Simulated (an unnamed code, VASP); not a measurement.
# TaBi in VASP and in the unnamed code

```
Bi Ta
1.0
     0.00000    2.94436    2.94436
     2.94436    0.00000    2.94436
     2.94436    2.94436    0.00000
Bi Ta
1 1
Direct
  0.00000 0.00000 0.00000
  0.50000 0.50000 0.50000
```

Alike in both runs: task single point; functional PBE; k mesh 5 × 5 × 5; occupations fermi-dirac, width 0.0166 eV; no spin polarisation.

```csv
,VASP,unnamed code
version,VASP 6.6.1,unnamed code
potentials or method,"VASP PAW PBE potentials, release 64 (Bi_d, Ta_pv)",PAW plane waves
plane-wave cutoff (eV),500,420
valence electrons in the cell,26,28
```

VASP gave:

```
gap on the k mesh at the Fermi level (eV) : none
pressure (GPa)                            : -2.8
```

Task: Estimate the unnamed code's values.

Result: gap on the k mesh at the Fermi level (eV): none; pressure (GPa): -2.7.

A gap of «none» marks a metal or a gap that the smearing closes. VASP's potentials hold 26 valence electrons a cell and the unnamed code's 28, so a difference there can come from the potentials and not from the codes.

The k mesh is coarse, so the values compare programs but aren't converged. Neither program's run includes spin-orbit coupling.
